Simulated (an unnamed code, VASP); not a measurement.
Li2O in VASP and in the unnamed code

The input INCAR:

```
SYSTEM = Li2O
PREC = Accurate
ENCUT = 750
EDIFF = 1E-6
ISMEAR = 0
SIGMA = 0.02
LREAL = .FALSE.
LASPH = .TRUE.
NELM = 120
ALGO = Normal
ISIF = 2
LWAVE = .FALSE.
LCHARG = .FALSE.
GGA = PE
NBANDS = 13
GGA_COMPAT = .FALSE.
```

File KPOINTS:

```
Automatic mesh
0
G
  8 8 8
  0 0 0
```

POSCAR

```
Li2O
1.0
    0.0000000000      2.3705169900      2.3705169900
    2.3705169900      0.0000000000      2.3705169900
    2.3705169900      2.3705169900      0.0000000000
Li O
2 1
Direct
    0.2500000000      0.2500000000      0.2500000000
    0.7500000000      0.7500000000      0.7500000000
    0.0000000000      0.0000000000      0.0000000000
```

Input for the unnamed code:

```yaml
crystal:
  lattice:
    - [0.0, 2.37051699, 2.37051699]
    - [2.37051699, 0.0, 2.37051699]
    - [2.37051699, 2.37051699, 0.0]
  atoms:
    - { symbol: Li, position: [0.25, 0.25, 0.25] }
    - { symbol: Li, position: [0.75, 0.75, 0.75] }
    - { symbol: O, position: [0.0, 0.0, 0.0] }
basis:
  ecutwfc: 420
kpoints:
  mp_grid: { grid: [8, 8, 8] }
hamiltonian:
  xc: pbe
scf:
  occupations: { method: gaussian, width: 0.02 }
output:
  forces: true
  stress: true
  eigenvalues: true
```

Alike in both runs: task single point; functional PBE; k mesh 8 × 8 × 8; occupations gaussian, width 0.02 eV; no spin polarisation.

|  | VASP | unnamed code |
| --- | --- | --- |
| version | VASP 6.6.1 | unnamed code |
| potentials or method | VASP PAW PBE potentials, release 64 (Li_sv, O), cutoff 750 eV | scalar-relativistic, plane waves, PAW |
| valence electrons in the cell | 12 | 12 |

|  | VASP | unnamed code | unnamed code less VASP |
| --- | --- | --- | --- |
| gap on the k mesh at the Fermi level (eV) | 4.72 | 4.71 | -0.002 |
| least direct gap on the mesh (eV) | 4.72 | 4.71 | -0.002 |
| pressure (GPa) | -5.5 | -5.1 | +0.38 |
